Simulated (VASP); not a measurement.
Set up this calculation in VASP 6.6.1, as the native input.

```yaml
Task: single point
Functional: LDA
Potentials_or_basis: VASP PAW LDA potentials, release 64 (Sn_d, Se)
Cutoff: 500 eV
k_mesh: 6 × 6 × 3
Occupations: gaussian, width 0.05 eV
Spin: no spin polarisation
Dipole_correction: no
Further_INCAR_settings: ALGO = Normal; EDIFF = 1e-06; NBANDS = 28
```

The structure of SnSe lies in POSCAR:

```
SnSe
1.0
   -4.2853274191      0.0000000000      0.0000000000
    0.0000000000     -4.2853274191      0.0000000000
    0.0000000000      0.0000000000     10.9906921300
Sn Se
2 2
Direct
    0.5000000000      0.0000000000      0.3722291100
    0.0000000000      0.5000000000      0.6277708900
    0.5000000000      0.0000000000      0.6160394900
    0.0000000000      0.5000000000      0.3839605100
```

The input as run:

INCAR

```
SYSTEM = SnSe
PREC     = Accurate       ! precision mode
ENCUT    = 500            ! plane-wave cutoff, eV
EDIFF    = 1E-6           ! SCF threshold, eV
ISMEAR   = 0              ! smearing method
SIGMA    = 0.05           ! smearing width, eV
LREAL    = .False.        ! projectors in reciprocal space
LASPH    = .True.         ! aspherical terms in the spheres
NELM     = 120            ! most SCF steps
ALGO     = Normal         ! electronic algorithm
ISIF     = 2              ! what is computed and relaxed
LWAVE    = .False.        ! write WAVECAR
LCHARG   = .False.        ! write CHGCAR
GGA      = CA             ! functional
NBANDS   = 28             ! bands
GGA_COMPAT= .False.
```

KPOINTS

```
regular mesh
0
Gamma
  6 6 3
  0 0 0
```

Potentials or basis: VASP PAW LDA potentials, release 64 (Sn_d, Se).

Run with:

```sh
$ cat potpaw_LDA.64/Sn_d/POTCAR potpaw_LDA.64/Se/POTCAR > POTCAR
$ mpirun -np 1 vasp_std > vasp.out
```

It gave:

The largest force is 0.219 eV/Å and the band gap on the k mesh is 1.45 eV.

Caveat: there is no dipole correction, which matters where the two faces differ; spin-orbit coupling is left out, which moves the levels of the heavy elements.

Run time: 120 s on 1 thread of Intel Xeon 8481C, with other jobs on the host, peak memory 0.27 GiB.
